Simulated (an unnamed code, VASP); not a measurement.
Mg: VASP beside the unnamed code

The input INCAR:

```
SYSTEM = Mg
PREC = Accurate
ENCUT = 600
EDIFF = 1E-7
ISMEAR = 0
SIGMA = 0.1
LREAL = .False.
LASPH = .True.
NELM = 120
ALGO = Normal
ISIF = 3
LWAVE = .False.
LCHARG = .False.
GGA = PE
IBRION = 2
NSW = 90
EDIFFG = -0.025
GGA_COMPAT = .False.
NELMIN = 4
```

The input KPOINTS:

```
Automatic mesh
0
Gamma
  12 12 12
  0 0 0
```

POSCAR

```
Mg
1.0
    3.0717917892      0.0000000000      0.0000000000
   -1.5358958946      2.6602497246      0.0000000000
    0.0000000000      0.0000000000      3.1360127307
Mg
1
Direct
    0.6666666667      0.3333333333      0.5000000000
```

Input for the unnamed code:

```yaml
crystal:
  lattice:
    - [3.0717917892, 0.0, 0.0]
    - [-1.5358958946, 2.6602497246, 0.0]
    - [0.0, 0.0, 3.1360127307]
  atoms:
    - { symbol: Mg, position: [0.6666666667, 0.3333333333, 0.5] }
basis:
  ecutwfc: 420
kpoints:
  mp_grid: { grid: [12, 12, 12] }
hamiltonian:
  xc: pbe
scf:
  occupations: { method: gaussian, width: 0.1 }
output:
  forces: true
  stress: true
  eigenvalues: true
  write_density: true
  write_potential: true
  elf: true
  volumetric_format: npy
relax:
  adjacent_minimum: "off"
  f_tol: 0.025
  max_steps: 70
  cell: { stress_tol: 0.12 }
```

Alike in both runs: task relaxation of cell and atoms; functional PBE; k mesh 12 × 12 × 12; occupations gaussian, width 0.1 eV; no spin polarisation.

|  | VASP | unnamed code |
| --- | --- | --- |
| version | VASP 6.6.1 | unnamed code |
| potentials or method | VASP PAW PBE potentials, release 64 (Mg), cutoff 600 eV | scalar-relativistic, plane waves, PAW |
| valence electrons in the cell | 2 | 10 |

```tsv
	VASP	unnamed code	unnamed code less VASP
gap on the k mesh at the Fermi level, each at its own relaxed structure (eV)	none	none	-
relaxed volume (Å³/atom)	25.63	25.65	+0.024
relaxed length of the cell vector where the two differ most (Å)	3.093	3.094	+0.0010
```

A gap of «none» marks a metal or a gap that the smearing closes. VASP's potentials hold 2 valence electrons a cell and the unnamed code's 10, so a difference there can come from the potentials and not from the codes.

Cost of the runs:

|  | VASP | unnamed code |
| --- | --- | --- |
| wall time | not given | 4.6 s |
| run on | 1 core | 2 threads |
| processor | AMD EPYC 7R43 (Zen 3) | Intel Xeon Platinum 8375C (Ice Lake) |
| launch command | `mpirun -np 1 vasp_std > vasp.out` | `dft run input.yaml --threads 2 --pin off --max-ram 5120MiB --backend cpu --events-out ev --progress --plain --runs-dir out` |

Each time is that of a single run on a host shared with other jobs, which can slow it. The unnamed code's time covers its whole relaxation, of 4 steps. The unnamed code was a development build. These times show the scale of the cost.
